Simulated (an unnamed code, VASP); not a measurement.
**ScAl3N4 in VASP and in the unnamed code**

INCAR

```
ALGO = Normal ; EDIFF = 1E-7
EDIFFG = -0.05 ; ENCUT = 600
GGA_COMPAT = F ; IBRION = 2
ISIF = 3 ; ISMEAR = 0
LASPH = T ; LCHARG = F
LREAL = F ; LWAVE = F
NELM = 120 ; NELMIN = 4
NSW = 100 ; PREC = Accurate
SIGMA = 0.1
```

The input KPOINTS:

```
k-points
0
Gamma
  6 6 6
```

POSCAR

```
ScAl3N4
1.0
   -3.2215000000      0.0000000000      0.0000000000
    0.0000000000      5.5798016766      0.0000000000
    1.6107500000     -2.7899008383     -5.0615000000
Sc Al N
1 3 4
Direct
    0.0000000000      0.3333333300      0.0000000000
    0.5000000000      0.8333333300      0.0000000000
    0.7500000000      0.4166666700      0.5000000000
    0.2500000000      0.9166666700      0.5000000000
    0.7500000000      0.0833333300      0.5000000000
    0.2500000000      0.5833333300      0.5000000000
    0.5000000000      0.1666666700      0.0000000000
    0.0000000000      0.6666666700      0.0000000000
```

Input for the unnamed code:

```yaml
crystal:
  lattice:
    - [-3.2215, 0.0, 0.0]
    - [0.0, 5.5798016766, 0.0]
    - [1.61075, -2.7899008383, -5.0615]
  atoms:
    - { symbol: Sc, position: [0.0, 0.33333333, 0.0] }
    - { symbol: Al, position: [0.5, 0.83333333, 0.0] }
    - { symbol: Al, position: [0.75, 0.41666667, 0.5] }
    - { symbol: Al, position: [0.25, 0.91666667, 0.5] }
    - { symbol: "N", position: [0.75, 0.08333333, 0.5] }
    - { symbol: "N", position: [0.25, 0.58333333, 0.5] }
    - { symbol: "N", position: [0.5, 0.16666667, 0.0] }
    - { symbol: "N", position: [0.0, 0.66666667, 0.0] }
basis:
  ecutwfc: 420
kpoints:
  mp_grid: { grid: [6, 6, 6] }
hamiltonian:
  xc: lda
  pseudopotentials: { kind: paw, paw: { folder: soft_1 } }
scf:
  occupations: { method: gaussian, width: 0.1 }
output:
  forces: true
  stress: true
  eigenvalues: true
relax:
  adjacent_minimum: "off"
  f_tol: 0.05
  max_steps: 80
  cell: { stress_tol: 0.5 }
```

Alike in both runs: task relaxation of cell and atoms; functional LDA; k mesh 6 × 6 × 6; occupations gaussian, width 0.1 eV; no spin polarisation.

```csv
,VASP,unnamed code
version,VASP 6.6.1,unnamed code
potentials or method,"VASP PAW LDA potentials, release 64 (Sc_sv, Al, N)","scalar-relativistic, plane waves, PAW"
plane-wave cutoff (eV),600,420
valence electrons in the cell,40,40
```

```csv
,VASP,unnamed code,unnamed code less VASP
"gap on the k mesh at the Fermi level, each at its own relaxed structure (eV)",2.49,2.50,+0.005
relaxed volume (Å³/atom),10.40,10.35,-0.053
relaxed length of the cell vector where the two differ most in proportion (Å),5.930,5.910,-0.0200
```

The unnamed code warns that its potentials were made for another functional, while VASP's fit it. LDA's correlation is that of Perdew and Zunger in VASP and of Perdew and Wang (1992) in the unnamed code.

Cost of the runs:

- unnamed code: 16 s of wall time on 8 threads of an Intel Xeon Platinum 8259CL (Skylake/Cascade Lake), started by `dft run input.yaml --threads 8 --pin off --max-ram 22528MiB --backend cpu --events-out ev --progress --plain --runs-dir out`.

Each time is that of a single run on a host shared with other jobs, which can slow it. The unnamed code's time covers its whole relaxation, of 8 steps. The unnamed code was a development build.
